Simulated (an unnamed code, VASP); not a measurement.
# Two plane-wave programs on NbC2

```
Nb C
1.0
     2.13565   -2.70565   -0.20815
     2.13565    2.70565   -0.20815
    -2.18434    0.00000    5.34960
Nb C
2 4
Direct
  0.50000 0.00000 0.00000
  0.00000 0.50000 0.50000
  0.84193 0.50971 0.86756
  0.49029 0.15807 0.63244
  0.15807 0.49029 0.13244
  0.50971 0.84193 0.36756
```

Change from the starting cell: species swapped into the NiP2 type (C2/c, No. 15).

Alike in both runs: functional PBE; k mesh 4 × 4 × 4; occupations gaussian, width 0.2 eV; no spin polarisation.

The unnamed code relaxed the structure, and its values are those at the end. VASP's run is a single point on that final structure, the one shown.

|  | VASP | unnamed code |
| --- | --- | --- |
| version | VASP 6.6.1 | unnamed code |
| potentials or method | VASP PAW PBE potentials, release 64 (Nb_sv, C), cutoff 600 eV | scalar-relativistic, plane waves, PAW |
| valence electrons in the cell | 42 | 42 |

```tsv
	VASP	unnamed code	unnamed code less VASP
gap on the k mesh at the Fermi level (eV)	none	none	-
pressure (GPa)	-0.5	-0.1	+0.38
rms of the force components (eV/Å)	0.014	0.027	+0.0136
```

A gap of «none» marks a metal or a gap that the smearing closes.

The k mesh is coarse, so the values compare programs but aren't converged.

Cost of the runs:

- unnamed code: 19 s of wall time on 1 thread of an Intel Xeon 6975P-C (Granite Rapids), started by `dft run input.yaml --threads 1 --pin off --max-ram 2560MiB --backend cpu --events-out ev --progress --plain --runs-dir out`.

Each time is that of a single run on a host shared with other jobs, which can slow it. The unnamed code's time covers its whole relaxation, of 13 steps. The unnamed code was a development build. These times show the scale of the cost.
